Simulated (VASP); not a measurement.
Fe, 1 atom in the cell. Symmetry: Fmmm, No. 69, orthorhombic system. The conventional cell has a = 3.057 Å, b = 3.930 Å, c = 3.961 Å, α = 90.00°, β = 90.00°, γ = 90.00°. Within 3.3 Å of Fe (site symmetry mmm) lie 14 Fe at 2.49 to 3.06 Å.  This cell differs from its parent crystal: equal xx and yy strain of +2 %.

- Program: VASP 6.6.1
- Task: electric field gradients
- Functional: LDA
- Potentials or basis: VASP PAW LDA potentials, release 64 (Fe)
- Cutoff: 520 eV
- k mesh: 16 × 16 × 16
- Occupations: fermi-dirac, width 0.05 eV
- Spin: collinear spin, ferromagnetic start
- Starting moments: [3.0] μB
- Dipole correction: no
- Further INCAR settings: ALGO = Normal; EDIFF = 1e-08; NBANDS = 14

Potentials or basis: VASP PAW LDA potentials, release 64 (Fe).

Run with:

```console
$ cat potpaw_LDA.64/Fe/POTCAR > POTCAR
$ mpirun -np 1 vasp_std > vasp.out
```

Hardware: 1 thread of AMD EPYC 9755 128-Core Processor, on a shared host.

Task: How long does it take, and how much memory?

Result: Wall time 7.5 min on 1 thread of AMD EPYC 9755 128-Core Processor, with other jobs on the host, peak memory 0.22 GiB. Counts: scf iterations 16, k points 621.
